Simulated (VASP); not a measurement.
# Li3HSe (Pm-3m) in VASP: single point with PBE

Aim: the single point of Li3HSe with PBE.

Everything below comes from runs of VASP 6.6.1. Logs are shortened: lines on timing, memory, paths and dates and some standing lists are left out, and cuts for length are marked.

## (1) The cell of the first run

Symmetry: Pm-3m, No. 221, cubic system. The conventional cell has a = 3.944 Å, b = 3.944 Å, c = 3.944 Å, α = 90.00°, β = 90.00°, γ = 90.00°. Li (site symmetry 4/mmm) has 2 H at 1.97 Å within 2.6 Å. Within 2.6 Å of H (site symmetry m-3m) lie 6 Li at 1.97 Å. Se (site symmetry m-3m) has 12 Li at 2.79 Å and 8 H at 3.42 Å within 3.7 Å.

## (2) Single point, PBE

INCAR

```
ALGO     = Normal         # electronic algorithm
EDIFF    = 1E-6           # SCF threshold, eV
ENCUT    = 750            # plane-wave cutoff, eV
GGA      = PE             # functional
GGA_COMPAT= False        
ISIF     = 2              # what is computed and relaxed
ISMEAR   = 0              # smearing method
LASPH    = True           # aspherical terms in the spheres
LCHARG   = True           # write CHGCAR
LELF     = True           # ELF
LREAL    = False          # projectors in reciprocal space
LVHAR    = True         
LWAVE    = False          # write WAVECAR
NBANDS   = 16             # bands
NELM     = 120            # most SCF steps
PREC     = Accurate       # precision mode
SIGMA    = 0.02           # smearing width, eV
```

KPOINTS

```
k-points
0
Gamma
  6 6 6
```

POSCAR

```
Li3HSe
1.0
    3.9443860056      0.0000000000      0.0000000000
    0.0000000000      3.9443860056      0.0000000000
    0.0000000000      0.0000000000      3.9443860056
Li H Se
3 1 1
Direct
    0.0000000000      0.5000000000      0.5000000000
    0.5000000000      0.0000000000      0.5000000000
    0.5000000000      0.5000000000      0.0000000000
    0.5000000000      0.5000000000      0.5000000000
    0.0000000000      0.0000000000      0.0000000000
```

Potentials or basis: VASP PAW PBE potentials, release 64 (Li_sv, H, Se).

The run is started by

```console
$ cat potpaw_PBE.64/Li_sv/POTCAR potpaw_PBE.64/H/POTCAR potpaw_PBE.64/Se/POTCAR > POTCAR
$ mpirun -np 1 vasp_std > vasp.out
```

OUTCAR:

```text
EDIFF = 1E-6
   ENCUT = 750
   GGA = PE
   ISIF = 2
   ISMEAR = 0
   LASPH = True
   LREAL = False
   NELM = 120
   PREC = Accurate

 ion  position               nearest neighbor table
   1  0.000  0.500  0.500-
   2  0.500  0.000  0.500-
   3  0.500  0.500  0.000-
   4  0.500  0.500  0.500-
   5  0.000  0.000  0.000-

  LATTYP: Found a simple cubic cell.
 ALAT       =     3.9443860056

  Lattice vectors:

 A1 = (   3.9443860056,   0.0000000000,   0.0000000000)
 A2 = (   0.0000000000,   3.9443860056,   0.0000000000)
 A3 = (   0.0000000000,   0.0000000000,   3.9443860056)

Analysis of symmetry for initial positions (statically):
=====================================================================
 Subroutine PRICEL returns:
 Original cell was already a primitive cell.

 Routine SETGRP: Setting up the symmetry group for a
 simple cubic supercell.

 Subroutine GETGRP returns: Found 48 space group operations
 (whereof 48 operations were pure point group operations)
 out of a pool of 48 trial point group operations.

The static configuration has the point symmetry O_h .

Analysis of symmetry for dynamics (positions and initial velocities):
=====================================================================
 Subroutine PRICEL returns:
 Original cell was already a primitive cell.

 Routine SETGRP: Setting up the symmetry group for a
 simple cubic supercell.

 Subroutine GETGRP returns: Found 48 space group operations
 (whereof 48 operations were pure point group operations)
 out of a pool of 48 trial point group operations.

The dynamic configuration has the point symmetry O_h .

 Subroutine INISYM returns: Found 48 space group operations
 (whereof 48 operations are pure point group operations),
 and found     1 'primitive' translations

----------------------------------------------------------------------------------------

                                     Primitive cell

  volume of cell :      61.3675

  direct lattice vectors                    reciprocal lattice vectors
     3.944386006  0.000000000  0.000000000     0.253524883  0.000000000  0.000000000
     0.000000000  3.944386006  0.000000000     0.000000000  0.253524883  0.000000000
     0.000000000  0.000000000  3.944386006     0.000000000  0.000000000  0.253524883

  length of vectors
     3.944386006  3.944386006  3.944386006     0.253524883  0.253524883  0.253524883

  position of ions in fractional coordinates (direct lattice)
     0.000000000  0.500000000  0.500000000
     0.500000000  0.000000000  0.500000000
     0.500000000  0.500000000  0.000000000
     0.500000000  0.500000000  0.500000000
     0.000000000  0.000000000  0.000000000

  ion indices of the primitive-cell ions
   primitive index   ion index
                 1           1
                 2           2
                 3           3
                 4           4
                 5           5

----------------------------------------------------------------------------------------

 KPOINTS: k-points

Automatic generation of k-mesh.
 Grid dimensions read from file:
 generate k-points for:    6    6    6

 Generating k-lattice:

  Cartesian coordinates                     Fractional coordinates (reciprocal lattice)
     0.042254147  0.000000000  0.000000000     0.166666667  0.000000000  0.000000000
     0.000000000  0.042254147  0.000000000     0.000000000  0.166666667  0.000000000
     0.000000000  0.000000000  0.042254147     0.000000000  0.000000000  0.166666667

  Length of vectors
     0.042254147  0.042254147  0.042254147

  Shift w.r.t. Gamma in fractional coordinates (k-lattice)
     0.000000000  0.000000000  0.000000000

 Subroutine IBZKPT returns following result:
 ===========================================

 Found     20 irreducible k-points:

 Following reciprocal coordinates:
            Coordinates               Weight
  0.000000  0.000000  0.000000      1.000000
  0.166667  0.000000  0.000000      6.000000
  0.333333  0.000000  0.000000      6.000000
  0.500000  0.000000  0.000000      3.000000
  0.166667  0.166667  0.000000     12.000000
  0.333333  0.166667  0.000000     24.000000
[... 12 lines left out ...]
  0.500000  0.500000  0.333333      6.000000
  0.500000  0.500000  0.500000      1.000000
   k-points           NKPTS =     20   k-points in BZ     NKDIM =     20   number of bands    NBANDS=     16
   number of dos      NEDOS =    301   number of ions     NIONS =      5
   total plane-waves  NPLWV =  46656
   dimension x,y,z NGX =    36 NGY =   36 NGZ =   36
   dimension x,y,z NGXF=    72 NGYF=   72 NGZF=   72
   ions per type =               3   1   1
   NGX,Y,Z   is equivalent  to a cutoff of  15.17, 15.17, 15.17 a.u.
   NGXF,Y,Z  is equivalent  to a cutoff of  30.35, 30.35, 30.35 a.u.
 SYSTEM =  unknown system
   PREC   = accura    normal or accurate (medium, high low for compatibility)
   ISTART =      0    job   : 0-new  1-cont  2-samecut
   ICHARG =      2    charge: 1-file 2-atom 10-const
   ISPIN  =      1    spin polarized calculation?
   LNONCOLLINEAR =      F non collinear calculations
   LSORBIT =      F    spin-orbit coupling
   LASPH  =      T    aspherical Exc in radial PAW
   ENCUT  =  750.0 eV  55.12 Ry    7.42 a.u.   8.81  8.81  8.81*2*pi/ulx,y,z
   NELM   =    120;   NELMIN=  2; NELMDL= -5     # of ELM steps
   EDIFF  = 0.1E-05   stopping-criterion for ELM
   LREAL  =      F    real-space projection
   EDIFFG = 0.1E-04   stopping-criterion for IOM
   NSW    =      0    number of steps for IOM
   IBRION =     -1    ionic relax: 0-MD 1-quasi-New 2-CG
   NFREE  =      0    steps in history (QN), initial steepest desc. (CG)
   ISIF   =      2    stress and relaxation
   ISYM   =      2    0-nonsym 1-usesym 2-fastsym
   POTIM  = 0.5000    time-step for ionic-motion
   TEBEG  =    0.0;   TEEND  =   0.0 temperature during run
   PSTRESS=    0.0 pullay stress
   NELECT =      16.0000    total number of electrons
   NUPDOWN=      -1.0000    fix difference up-down
   EMIN   =  10.00;   EMAX   =-10.00  energy-range for DOS
   EFERMI =   0.00;   METHOD = LEGACY
   ISMEAR =     0;   SIGMA  =   0.02  broadening in eV -4-tet -1-fermi 0-gaus
   EFERMI_NEDOS =   21; number of points for ismear=-14 and -15
   IALGO  =     38    algorithm
   IMIX   =      4    mixing-type and parameters
     AMIX     =   0.40;   BMIX     =  1.00
     AMIX_MAG =   1.60;   BMIX_MAG =  1.00
  volume/ion in A,a.u.               =      12.27        82.83
  Fermi-wavevector in a.u.,A,eV,Ry     =   1.045848  1.976367 14.882038  1.093799
  Thomas-Fermi vector in A             =   2.180662
   LORBIT       =      0    0 simple, 1 ext, 2 COOP (PROOUT), +10 PAW based schemes
   GGA     = PE    functional components
   LHFCALC =     F    Hartree Fock is set to
   AEXX    =    0.0000 exact exchange contribution
   IVDW    =     0    specifies the selected vdW correction
   LEPSILON=     F    determine dielectric tensor
   LRPA    =     F    only Hartree local field effects (RPA)
 non-spin polarized calculation
 Gauss-broadening in eV      SIGMA  =   0.02
  energy-cutoff  :      750.00
  volume of cell :       61.37
 maximum number of plane-waves:      2897
 NGX is ok and might be reduce to    36

 number of electron      15.9999997 magnetization

 Free energy of the ion-electron system (eV)
  ---------------------------------------------------
  ext. energy  EPLUGINS =         0.00000000
  ---------------------------------------------------
  free energy    TOTEN  =       -17.12168672 eV

  energy without entropy =      -17.12168672  energy(sigma->0) =      -17.12168672

 E-fermi :   2.2146     XC(G=0):  -8.9810

 val. band max:        2.1097078475   @ k =   0.5000   0.5000   0.0000
 cond. band min:       5.5392952553   @ k =   0.5000   0.0000   0.0000
 fundamental gap:      3.4295874078
 Fermi energy:         2.2146030343

 k-point     1 :       0.0000    0.0000    0.0000
  band No.  band energies     occupation
      1     -43.0879      2.00000
      2     -43.0359      2.00000
      3     -43.0359      2.00000
      4      -9.7400      2.00000
      5      -0.7263      2.00000
      6       0.8802      2.00000
[... 8 lines left out ...]
     15      13.1251      0.00000
     16      13.1251      0.00000

 k-point     2 :       0.1667    0.0000    0.0000
  band No.  band energies     occupation
      1     -43.0848      2.00000
      2     -43.0389      2.00000
      3     -43.0359      2.00000
      4      -9.6742      2.00000
      5      -1.3033      2.00000
      6       1.0278      2.00000
[... 8 lines left out ...]
     15      12.0233      0.00000
     16      12.0233      0.00000

 k-point     3 :       0.3333    0.0000    0.0000
  band No.  band energies     occupation
      1     -43.0767      2.00000
      2     -43.0466      2.00000
      3     -43.0358      2.00000
      4      -9.5336      2.00000
      5      -2.1651      2.00000
      6       1.3743      2.00000
[... 8 lines left out ...]
     15      12.1603      0.00000
     16      13.5124      0.00000

 k-point     4 :       0.5000    0.0000    0.0000
  band No.  band energies     occupation
      1     -43.0702      2.00000
      2     -43.0529      2.00000
      3     -43.0357      2.00000
      4      -9.4580      2.00000
      5      -2.5295      2.00000
      6       1.5008      2.00000
[... 8 lines left out ...]
     15      14.2503      0.00000
     16      14.4693      0.00000

 k-point     5 :       0.1667    0.1667    0.0000
  band No.  band energies     occupation
      1     -43.0818      2.00000
      2     -43.0401      2.00000
      3     -43.0374      2.00000
      4      -9.6078      2.00000
      5      -1.4848      2.00000
      6       0.3064      2.00000
[... 8 lines left out ...]
     15      10.8285      0.00000
     16      12.9291      0.00000

 k-point     6 :       0.3333    0.1667    0.0000
  band No.  band energies     occupation
      1     -43.0741      2.00000
      2     -43.0468      2.00000
      3     -43.0379      2.00000
      4      -9.4659      2.00000
      5      -2.0626      2.00000
      6       0.2914      2.00000
[... 8 lines left out ...]
     15      11.8726      0.00000
     16      13.7496      0.00000
[... 191 lines left out ...]
 k-point    17 :       0.3333    0.3333    0.3333
  band No.  band energies     occupation
      1     -43.0611      2.00000
      2     -43.0482      2.00000
      3     -43.0482      2.00000
      4      -9.0901      2.00000
      5      -1.6306      2.00000
      6      -0.3443      2.00000
[... 8 lines left out ...]
     15      13.4644      0.00000
     16      14.8729      0.00000

 k-point    18 :       0.5000    0.3333    0.3333
  band No.  band energies     occupation
      1     -43.0567      2.00000
      2     -43.0524      2.00000
      3     -43.0481      2.00000
      4      -9.0053      2.00000
      5      -1.5969      2.00000
      6      -0.5040      2.00000
[... 8 lines left out ...]
     15      14.1631      0.00000
     16      15.7379      0.00000

 k-point    19 :       0.5000    0.5000    0.3333
  band No.  band energies     occupation
      1     -43.0523      2.00000
      2     -43.0523      2.00000
      3     -43.0523      2.00000
      4      -8.9175      2.00000
      5      -1.3890      2.00000
      6      -0.7352      2.00000
[... 8 lines left out ...]
     15      14.0190      0.00000
     16      16.9840      0.00000

 k-point    20 :       0.5000    0.5000    0.5000
  band No.  band energies     occupation
      1     -43.0522      2.00000
      2     -43.0522      2.00000
      3     -43.0522      2.00000
      4      -8.8258      2.00000
      5      -1.3808      2.00000
      6      -0.6788      2.00000
[... 8 lines left out ...]
     15      15.3454      0.00000
     16      18.1179      0.00000

------------------------ aborting loop because EDIFF is reached ----------------------------------------

  FORCE on cell =-STRESS in cart. coord.  units (eV):
  Direction    XX          YY          ZZ          XY          YZ          ZX
  --------------------------------------------------------------------------------------
  -------------------------------------------------------------------------------------
  Total       -0.0498438     -0.0498438     -0.0498438      0.0000000      0.0000000     -0.0000000
  in kB       -1.3013178     -1.3013178     -1.3013178      0.0000000      0.0000000     -0.0000000
  external PRESSURE =      -1.3013178 kB  Pullay stress =       0.0000000 kB

 VOLUME and BASIS-vectors are now :
 -----------------------------------------------------------------------------
  energy-cutoff  :      750.00
  volume of cell :       61.37
      direct lattice vectors                 reciprocal lattice vectors
     3.944386006  0.000000000  0.000000000     0.253524883  0.000000000  0.000000000
     0.000000000  3.944386006  0.000000000     0.000000000  0.253524883  0.000000000
     0.000000000  0.000000000  3.944386006     0.000000000  0.000000000  0.253524883

 POSITION                                       TOTAL-FORCE (eV/Angst)
 -----------------------------------------------------------------------------------
      0.00000      1.97219      1.97219         0.000000      0.000000      0.000000
      1.97219      0.00000      1.97219         0.000000      0.000000      0.000000
      1.97219      1.97219      0.00000         0.000000      0.000000      0.000000
      1.97219      1.97219      1.97219         0.000000      0.000000      0.000000
      0.00000      0.00000      0.00000         0.000000      0.000000      0.000000
 -----------------------------------------------------------------------------------
    total drift:                                0.000000      0.000000      0.000000

  FREE ENERGIE OF THE ION-ELECTRON SYSTEM (eV)
  ---------------------------------------------------
  free  energy   TOTEN  =       -17.1216867213 eV

  energy  without entropy=      -17.1216867213  energy(sigma->0) =      -17.12168672
```

It took 32 s on 1 thread of Intel Xeon 8481C, shared host; peak memory 0.22 GiB.

What came out:

| Property | Result |
| --- | --- |
| Free energy | -17.1217 eV |
| Pressure | -0.1 GPa |
| Band gap on the k mesh | 3.43 eV (least direct gap 3.95 eV) |

Levels at points of the mesh, in eV from the valence-band top:
```csv
k point,band 6,band 7,band 8,band 9,band 10,band 11
"(0.00, 0.00, 0.00)",-1.23,-1.23,-1.23,5.75,5.75,6.86
"(0.50, 0.00, 0.00)",-0.61,-0.52,-0.52,3.43,4.43,4.43
"(0.50, 0.50, 0.00)",-3.00,-3.00,0.00,4.30,6.66,6.66
"(0.50, 0.50, 0.50)",-2.79,-2.79,-2.79,4.18,4.18,4.18
```

A k mesh can miss the band edges.
